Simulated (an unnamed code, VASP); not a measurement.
**SrMg2O3: VASP beside the unnamed code**

INCAR

```
PREC     = Accurate       # precision mode
ENCUT    = 520            # plane-wave cutoff, eV
EDIFF    = 1E-7           # SCF threshold, eV
ISMEAR   = 0              # smearing method
SIGMA    = 0.01           # smearing width, eV
LREAL    = False          # projectors in reciprocal space
LASPH    = True           # aspherical terms in the spheres
NELM     = 80             # most SCF steps
ALGO     = Normal         # electronic algorithm
ISIF     = 2              # what is computed and relaxed
LWAVE    = False          # write WAVECAR
LCHARG   = True           # write CHGCAR
GGA      = PE             # functional
LELF     = True           # ELF
LVHAR    = True         
NBANDS   = 25             # bands
```

Contents of KPOINTS:

```
regular mesh
0
Gamma
  8 8 8
```

The input POSCAR:

```
SrMg2O3
1.0
   -1.6810465803      1.6810465803      6.8340642523
    1.6810465803     -1.6810465803      6.8340642523
    1.6810465803      1.6810465803     -6.8340642523
Mg O Sr
2 3 1
Direct
    0.8250995662      0.8250995662      0.0000000000
    0.1749004338      0.1749004338      0.0000000000
    0.6785132757      0.6785132757      0.0000000000
    0.0000000000      0.0000000000      0.0000000000
    0.3214867243      0.3214867243      0.0000000000
    0.5000000000      0.5000000000      0.0000000000
```

Input for the unnamed code:

```yaml
crystal:
  lattice:
    - [-1.6810465803, 1.6810465803, 6.8340642523]
    - [1.6810465803, -1.6810465803, 6.8340642523]
    - [1.6810465803, 1.6810465803, -6.8340642523]
  atoms:
    - { symbol: Mg, position: [0.8250995662, 0.8250995662, 0.0] }
    - { symbol: O, position: [0.6785132757, 0.6785132757, 0.0] }
    - { symbol: Mg, position: [0.1749004338, 0.1749004338, 0.0] }
    - { symbol: O, position: [0.0, 0.0, 0.0] }
    - { symbol: Sr, position: [0.5, 0.5, 0.0] }
    - { symbol: O, position: [0.3214867243, 0.3214867243, 0.0] }
kpoints:
  mp_grid: { grid: [8, 8, 8] }
hamiltonian:
  xc: pbe
scf:
  occupations: { method: fixed }
  n_extra_bands: 5
output:
  forces: true
  stress: true
  eigenvalues: true
```

Alike in both runs: task single point; functional PBE; k mesh 8 × 8 × 8; no spin polarisation.

```csv
,VASP,unnamed code
version,VASP 6.6.1,unnamed code
potentials or method,"VASP PAW PBE potentials, release 64 (Mg, O, Sr_sv)","plane waves, PAW"
plane-wave cutoff (eV),520,420
occupations,"gaussian, width 0.01 eV",fixed
valence electrons in the cell,32,48
```

VASP gave:

- gap on the k mesh at the Fermi level (eV): 2.32
- pressure (GPa): 0.2
- rms of the force components (eV/Å): 0.012

Problem. Estimate the unnamed code's values.

Solution. gap on the k mesh at the Fermi level (eV): 2.34; pressure (GPa): 0.0; rms of the force components (eV/Å): 0.000.

VASP's potentials hold 32 valence electrons a cell and the unnamed code's 48, so a difference there can come from the potentials and not from the codes.

How long it took:

|  | VASP | unnamed code |
| --- | --- | --- |
| wall time | not given | 3.7 s |
| run on | 1 core | 2 threads |
| processor | Intel Xeon Platinum 8488C (Sapphire Rapids) | Arm Neoverse V1 |
| launch command | `mpirun -np 1 vasp_std > vasp.out` | `dft run input.yaml --threads 2 --pin off --max-ram 3686MiB --backend cpu --events-out ev --progress --plain --runs-dir out` |

Each run was timed once on a shared host, so it is rough. A time includes anything else that the run computed. The unnamed code was a development build.
